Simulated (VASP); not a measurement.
Dy3Br: single point with PBE

Dy3Br:

```
Dy Br
1.0
     0.00000    3.90887    3.90887
     3.90887    0.00000    3.90887
     3.90887    3.90887    0.00000
Dy Br
3 1
Direct
  0.75000 0.75000 0.75000
  0.50000 0.50000 0.50000
  0.25000 0.25000 0.25000
  0.00000 0.00000 0.00000
```

The cell was generated, and may not be a known phase.

```
Program                : VASP 6.6.1
Task                   : single point
Functional             : PBE
Potentials or basis    : VASP PAW PBE potentials, release 64 (Dy_3, Br), 4f in core
Cutoff                 : 500 eV
k mesh                 : 10 × 10 × 10
Occupations            : gaussian, width 0.1 eV
Spin                   : no spin polarisation
Dipole correction      : no
Further INCAR settings : ALGO = Normal; EDIFF = 1e-06; NBANDS = 25
```

The pressure is 0.2 GPa and the band gap on the k mesh is zero (bands 17 and 18 overlap by 0.57 eV).

Levels at points of the mesh, in eV from the Fermi level:
| k point | band 13 | band 14 | band 15 | band 16 | band 17 | band 18 | band 19 | band 20 | band 21 | band 22 |
| --- | --- | --- | --- | --- | --- | --- | --- | --- | --- | --- |
| (0.00, 0.00, 0.00) | -5.13 | -3.97 | -1.39 | -1.39 | 0.30 | 0.30 | 0.30 | 1.48 | 1.48 | 1.48 |
| (0.50, 0.00, 0.00) | -5.15 | -1.09 | -1.05 | -0.13 | -0.13 | -0.07 | 0.24 | 0.24 | 1.30 | 1.30 |
| (0.50, 0.50, 0.00) | -4.99 | -2.04 | -2.00 | -0.03 | 0.09 | 0.21 | 0.21 | 0.29 | 1.31 | 1.64 |

Wall time 72 s on 1 thread of Intel(R) Xeon(R) 6975P-C (Granite Rapids) (shared host), peak memory 0.3 GiB.

Caveat: spin-orbit coupling is left out, which moves the levels of the heavy elements; the 4f electrons are frozen in the core, so they carry no moment and show no levels; the run has no spin polarisation. Spin polarisation is off, so any magnetic state and its effect on volume and gap are missing.
